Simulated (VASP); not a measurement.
Wanted: the native input for a VASP 6.6.1 run.

* Task: single point
* Functional: r2SCAN
* Dispersion: D3(BJ)
* Potentials or basis: VASP PAW PBE potentials, release 64 (Cd)
* Cutoff: 440 eV
* k mesh: 6 × 6 × 1
* Occupations: methfessel-paxton, width 0.02 eV
* Spin: no spin polarisation
* Dipole correction: yes
* Further INCAR settings: ALGO = Normal; EDIFF = 1e-06; NBANDS = 25

Cd, a slab with vacuum:

```xyz
3
Lattice="3.2161 0.0000 0.0000 -1.6080 2.7852 0.0000 0.0000 0.0000 18.8986" Properties=species:S:1:pos:R:3 pbc="T T T"
Cd    0.0000    0.0000    7.0000
Cd    1.6080    0.9284    9.4493
Cd    0.0000    1.8568   11.8986
```

The input as run:

POSCAR

```
Cd
1.0
    3.2160580000      0.0000000000      0.0000000000
   -1.6080290000      2.7851880000      0.0000000000
    0.0000000000      0.0000000000     18.8985740000
Cd
3
Direct
    0.0000000000      0.0000000000      0.3703983168
    0.6666666667      0.3333333333      0.5000000000
    0.3333333333      0.6666666667      0.6296016832
```

INCAR.step1

```
  PREC = Accurate
  ENCUT = 440
  ISMEAR = 1
  SIGMA = 0.02
  LREAL = F
  LASPH = T
  NELM = 120
  LDIPOL = T
  IDIPOL = 3
  DIPOL = 0.5 0.5 0.500
  NBANDS = 25
  GGA = PE
  ALGO = Normal
  EDIFF = 1E-5
  LWAVE = T
  LCHARG = F
  GGA_COMPAT = F
  NELMDL = -8
```

INCAR.step2

```
  PREC = Accurate
  ENCUT = 440
  EDIFF = 1E-6
  ISMEAR = 1
  SIGMA = 0.02
  LREAL = F
  LASPH = T
  NELM = 120
  ALGO = Normal
  ISIF = 2
  LWAVE = F
  LCHARG = T
  LDIPOL = T
  IDIPOL = 3
  DIPOL = 0.5 0.5 0.500
  METAGGA = R2SCAN
  LMIXTAU = T
  IVDW = 12
  VDW_S6 = 1.0
  VDW_S8 = 0.78981345
  VDW_A1 = 0.49484001
  VDW_A2 = 5.73083694
  LELF = T
  LVHAR = T
  LVACPOTAV = T
  NBANDS = 25
  ISTART = 1
  GGA_COMPAT = F
```

KPOINTS

```
Automatic mesh
0
Gamma
  6 6 1
```

Potentials or basis: VASP PAW PBE potentials, release 64 (Cd).

Run with:

```console
$ cat potpaw_PBE.64/Cd/POTCAR > POTCAR
$ cp INCAR.step1 INCAR
$ mpirun -np 1 vasp_std > vasp.out
$ cp INCAR.step2 INCAR
$ mpirun -np 1 vasp_std > vasp.out
```

It gave:

* Largest force: 0.227 eV/Å
* Band gap on the k mesh: zero (bands 18 and 19 overlap by 0.99 eV)
* Dispersion energy per atom: -0.129 eV

Caveat: the k points lie up to 0.38 Å⁻¹ apart, too coarse for converged energies and pressures of a metal; three body term missing; the PAW data sets were made with another functional, which shifts forces and pressure a little.

Run time: 5.6 min on 1 thread of Intel Xeon 8259CL, on a shared host, peak memory 0.25 GiB.
